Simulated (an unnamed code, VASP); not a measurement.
## One calculation of SnAs2, two programs

The input INCAR:

```
SYSTEM = SnAs2
PREC = Accurate ; ENCUT = 600
EDIFF = 1E-6 ; ISMEAR = 0
SIGMA = 0.1 ; LREAL = .False.
LASPH = .True. ; NELM = 100
ALGO = Normal ; ISIF = 3
LWAVE = .False. ; LCHARG = .False.
GGA = PE ; IBRION = 2
NSW = 90 ; EDIFFG = -0.04
```

Contents of KPOINTS:

```
Automatic mesh
0
Gamma
  4 4 4
  0 0 0
```

The input POSCAR:

```
SnAs2
1.0
    0.0000000000      3.5868112600      3.5868112600
    3.5868112600      0.0000000000      3.5868112600
    3.5868112600      3.5868112600      0.0000000000
Sn As
1 2
Direct
    0.0000000000      0.0000000000      0.0000000000
    0.2500000000      0.2500000000      0.2500000000
    0.7500000000      0.7500000000      0.7500000000
```

Input for the unnamed code:

```yaml
crystal:
  lattice:
    - [0.0, 3.58681126, 3.58681126]
    - [3.58681126, 0.0, 3.58681126]
    - [3.58681126, 3.58681126, 0.0]
  atoms:
    - { symbol: Sn, position: [0.0, 0.0, 0.0] }
    - { symbol: As, position: [0.25, 0.25, 0.25] }
    - { symbol: As, position: [0.75, 0.75, 0.75] }
basis:
  ecutwfc: 420
kpoints:
  mp_grid: { grid: [4, 4, 4] }
hamiltonian:
  xc: pbe
scf:
  occupations: { method: gaussian, width: 0.1 }
  lower_state_search: "off"
output:
  forces: true
  stress: true
  eigenvalues: true
relax:
  adjacent_minimum: "off"
  f_tol: 0.04
  max_steps: 70
  cell: { stress_tol: 0.4 }
```

Change from the starting cell: species swapped into the Mg2Ge type (Fm-3m, No. 225).

Alike in both runs: task relaxation of cell and atoms; functional PBE; k mesh 4 × 4 × 4; occupations gaussian, width 0.1 eV; no spin polarisation.

|  | VASP | unnamed code |
| --- | --- | --- |
| version | VASP 6.6.1 | unnamed code |
| potentials or method | VASP PAW PBE potentials, release 64 (Sn_d, As), cutoff 600 eV | scalar-relativistic, plane waves, PAW |
| valence electrons in the cell | 24 | 44 |

|  | VASP | unnamed code | unnamed code less VASP |
| --- | --- | --- | --- |
| gap on the k mesh at the Fermi level, each at its own relaxed structure (eV) | none | none | - |
| relaxed volume (Å³/atom) | 25.73 | 25.73 | -0.007 |
| relaxed cell length with the largest relative difference (Å) | 4.779 | 4.779 | -0.0005 |

A gap of «none» marks a metal or a gap that the smearing closes. VASP's potentials hold 24 valence electrons a cell and the unnamed code's 44, so a difference there can come from the potentials and not from the codes.

The k mesh is coarse, so the values compare programs but aren't converged. Noted on VASP's run: the volume moved by over 15 %.

Cost of the runs:

|  | unnamed code | VASP |
| --- | --- | --- |
| wall time | 7.8 s | not given |
| run on | 1 thread | 1 core |
| processor | Arm Neoverse V1 | Intel Xeon Platinum 8559C (Emerald Rapids) |
| launch command | `dft run input.yaml --threads 1 --pin off --max-ram 2560MiB --backend cpu --events-out ev --progress --plain --runs-dir out` | `mpirun -np 1 vasp_std > vasp.out` |

Each time is that of a single run on a host shared with other jobs, which can slow it. The unnamed code's time covers its whole relaxation, of 5 steps. The unnamed code was a development build. These times show the scale of the cost.
